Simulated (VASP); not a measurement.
## Si2C3: single point with PBE

Crystal: Si2C3.

```
Si C
1.0
     2.81425    0.00011    0.00003
    -1.40701    2.43494   -0.00057
     0.00021   -0.00409   17.44898
Si C
4 6
Cartesian
  1.4074 2.4338 7.4438
  2.8143 -0.0033 16.1686
  -0.0010 -0.0004 1.2804
  0.0009 -0.0031 10.0047
  -0.0006 -0.0006 3.0863
  0.0009 -0.0031 11.8105
  1.4071 2.4341 4.3619
  1.4077 2.4318 13.0861
  1.4071 2.4340 5.6379
  1.4076 2.4317 14.3621
```

```
Program                : VASP 6.6.1
Task                   : single point
Functional             : PBE
Potentials or basis    : VASP PAW PBE potentials, release 64 (Si, C)
Cutoff                 : 520 eV
k mesh                 : 12 × 12 × 2
Occupations            : gaussian, width 0.2 eV
Spin                   : no spin polarisation
Dipole correction      : no
Further INCAR settings : ALGO = Normal; EDIFF = 1e-07; NBANDS = 31
```

```json
{
 "Pressure": "-0.1 GPa",
 "Largest force": "0.033 eV/Å",
 "Band gap on the k mesh": "zero (bands 20 and 21 overlap by 4.59 eV)"
}
```

Forces in eV/Å, atoms in the order of the input:
```
Si   0.000  0.000 -0.015
Si   0.000  0.000 -0.015
Si   0.000  0.000  0.015
Si   0.000  0.000  0.015
C    0.001  0.000 -0.033
C   -0.001  0.000 -0.032
C   -0.001  0.001  0.001
C    0.001  0.001  0.001
C    0.001 -0.001  0.032
C    0.000  0.000  0.033
```

Levels at points of the mesh, in eV from the Fermi level:
```tsv
k point	band 17	band 18	band 19	band 20	band 21	band 22	band 23	band 24
(0.00, 0.00, 0.00)	1.87	2.24	2.41	2.42	2.42	2.43	7.20	7.21
(0.50, 0.00, 0.00)	-2.32	-2.31	-2.17	-0.57	-0.20	0.02	1.00	1.05
(0.00, 0.50, 0.00)	-2.33	-2.32	-2.17	-0.57	-0.19	0.03	0.99	1.04
(0.50, 0.50, 0.00)	-2.32	-2.32	-2.17	-0.57	-0.20	0.02	1.00	1.05
(0.00, 0.00, 0.50)	2.06	2.06	2.42	2.42	2.42	2.42	7.31	7.31
(0.50, 0.00, 0.50)	-2.32	-2.32	-1.31	-1.31	-0.09	-0.09	1.02	1.02
(0.00, 0.50, 0.50)	-2.33	-2.33	-1.31	-1.31	-0.08	-0.08	1.01	1.01
(0.50, 0.50, 0.50)	-2.32	-2.32	-1.31	-1.31	-0.09	-0.09	1.02	1.02
```

Wall time 8.2 min on 1 thread of AMD EPYC 9R45 96-Core Processor (Zen 5), with other jobs on the host, peak memory 0.51 GiB.
